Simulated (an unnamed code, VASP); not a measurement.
# Sb2As2C in VASP and in the unnamed code

```
CELL_PARAMETERS angstrom
4.55656 0.00000 0.00000
-2.27828 3.94610 0.00000
0.00000 0.00000 15.87502
ATOMIC_POSITIONS crystal
Sb 0.33333 0.66667 0.55282
Sb 0.66667 0.33333 0.05282
Sb 0.66667 0.33333 0.44718
Sb 0.33333 0.66667 0.94718
As 0.00000 0.00000 0.86094
As 0.00000 0.00000 0.36094
As 0.00000 0.00000 0.13906
As 0.00000 0.00000 0.63906
C 0.00000 0.00000 0.25000
C 0.00000 0.00000 0.75000
```

Alike in both runs: functional PBE; k mesh 6 × 6 × 2; occupations gaussian, width 0.1 eV; no spin polarisation.

The unnamed code relaxed the structure, and its values are those at the end. VASP's run is a single point on that final structure, the one shown.

|  | VASP | unnamed code |
| --- | --- | --- |
| version | VASP 6.6.1 | unnamed code |
| potentials or method | VASP PAW PBE potentials, release 64 (Sb_d_GW, As_d, C) | scalar-relativistic, plane waves, PAW |
| plane-wave cutoff (eV) | 700 | 420 |
| valence electrons in the cell | 128 | 128 |

The unnamed code gave:

* gap on the k mesh at the Fermi level (eV): none
* pressure (GPa): 0.0
* rms of the force components (eV/Å): 0.009

Which values does VASP return?

gap on the k mesh at the Fermi level (eV): none; pressure (GPa): -0.2; rms of the force components (eV/Å): 0.059.

A gap of «none» marks a metal or a gap that the smearing closes.

Spin-orbit coupling is off throughout.

Cost of the runs:

|  | VASP | unnamed code |
| --- | --- | --- |
| wall time | not given | 5.2 min |
| run on | 1 core | 1 thread |
| processor | Intel Xeon 6975P-C (Granite Rapids) | Intel Xeon at 2.7 GHz |
| launch command | `mpirun -np 1 vasp_std > vasp.out` | `dft run input.yaml --threads 1 --pin off --max-ram 2560MiB --backend cpu --events-out ev --progress --plain --runs-dir out` |

Each time is that of a single run on a shared host, so it is rough. The unnamed code's time covers its whole relaxation, of 16 steps. The unnamed code was a development build.
